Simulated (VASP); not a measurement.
The system is FePt.

```xyz
2
Lattice="2.7235 0.0000 0.0000 0.0000 2.7235 0.0000 0.0000 0.0000 3.7200" Properties=species:S:1:pos:R:3 pbc="T T T"
Fe    0.0000    0.0000    0.0000
Pt    1.3618    1.3618    1.8600
```

Base run:

* Program: VASP 6.6.1
* Functional: PBE
* Potentials or basis: VASP PAW PBE potentials, release 64 (Fe, Pt)
* Cutoff: 520 eV
* k mesh: 10 × 10 × 7
* Occupations: fermi-dirac, width 0.05 eV
* Spin: collinear spin, ferromagnetic start
* Starting moments: [3.38, 0.52] μB
* Fixed moment: 3.5 μB

Its results: pressure 4.7 GPa; site moments Fe +3.04; Pt +0.42 μB.

Task: After a change of settings the same cell gave: pressure -4.7 GPa; site moments Fe +2.12; Pt -0.02 μB. Which change was it?
A. fixed moment from 3.5 μB to 4.2 μB; moments at the start from [3.38, 0.52] to [3.75, 0.77]
B. fixed moment from 3.5 μB to 1.4 μB; moments at the start from [3.38, 0.52] to [1.61, 0.0]
C. fixed moment from 3.5 μB to 2.1 μB; moments at the start from [3.38, 0.52] to [2.35, 0.05]
D. fixed moment from 3.5 μB to 0.7 μB; moments at the start from [3.38, 0.52] to [0.81, -0.01]

Result: C.

Caveats: the total moment is fixed, so each spin has its own Fermi level and the state may be an excited one; the cell stands under pressure (at least some runs); the stress differs along the axes, from -6 to -1 GPa (at least some runs).

Time and hardware: 5 timed runs behind this (PBE single point; inputs of 2 atoms) needed 59 to 64 s of wall time each (median 62 s), on one MPI rank of Intel Xeon 8481C. Launch command: `mpirun -np 1 vasp_std > vasp.out`. The hosts were shared with other jobs, which can slow a run.
